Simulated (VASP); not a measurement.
Input of a VASP 6.6.1 run:

POSCAR

```
Er
1.0
    0.0000000000      2.5880362510      2.5880362510
    2.5880362510      0.0000000000      2.5880362510
    2.5880362510      2.5880362510      0.0000000000
Er
1
Direct
    0.0000000000      0.0000000000      0.0000000000
```

File INCAR.step1:

```
ALGO = Normal ; EDIFF = 1E-7
ENCUT = 520 ; GGA = PE
ISIF = 2 ; ISMEAR = -1
ISPIN = 2 ; LASPH = True
LCHARG = True ; LMAXMIX = 6
LREAL = False ; LWAVE = False
MAGMOM = 3 ; NBANDS = 21
NELM = 150 ; PREC = Accurate
SIGMA = 0.03
```

KPOINTS.step1

```
k-points
0
Gamma
  14 14 14
```

Contents of INCAR.step2:

```
ALGO = Normal ; EDIFF = 1E-7
ENCUT = 520 ; GGA = PE
ICHARG = 11 ; ISIF = 2
ISMEAR = -5 ; ISPIN = 2
LASPH = True ; LCHARG = False
LMAXMIX = 6 ; LORBIT = 11
LREAL = False ; LWAVE = False
MAGMOM = 3 ; NBANDS = 21
NEDOS = 2001 ; NELM = 150
PREC = Accurate ; SIGMA = 0.03
```

The input KPOINTS.step2:

```
k-points
0
Gamma
  21 21 21
```

Potentials or basis: VASP PAW PBE potentials, release 64 (Er).

The run is started by

```bash
$ cat potpaw_PBE.64/Er/POTCAR > POTCAR
$ cp INCAR.step1 INCAR
$ cp KPOINTS.step1 KPOINTS
$ mpirun -np 1 vasp_std > vasp.out
$ cp INCAR.step2 INCAR
$ cp KPOINTS.step2 KPOINTS
$ mpirun -np 1 vasp_std > vasp.out
```

Problem. What does it give for the net moment?

Solution. 2.27 μB per cell.

Problem. Predict the site moments.

Solution. Er +2.37 μB.

Caveat: the magnetic or orbital state may not be the lowest. The state reached can hang on the start; a lower one may exist.

Timing: the VASP run behind this took 9.3 min on one MPI rank of Intel Xeon Platinum 8375C (Ice Lake). The host was shared with other jobs.
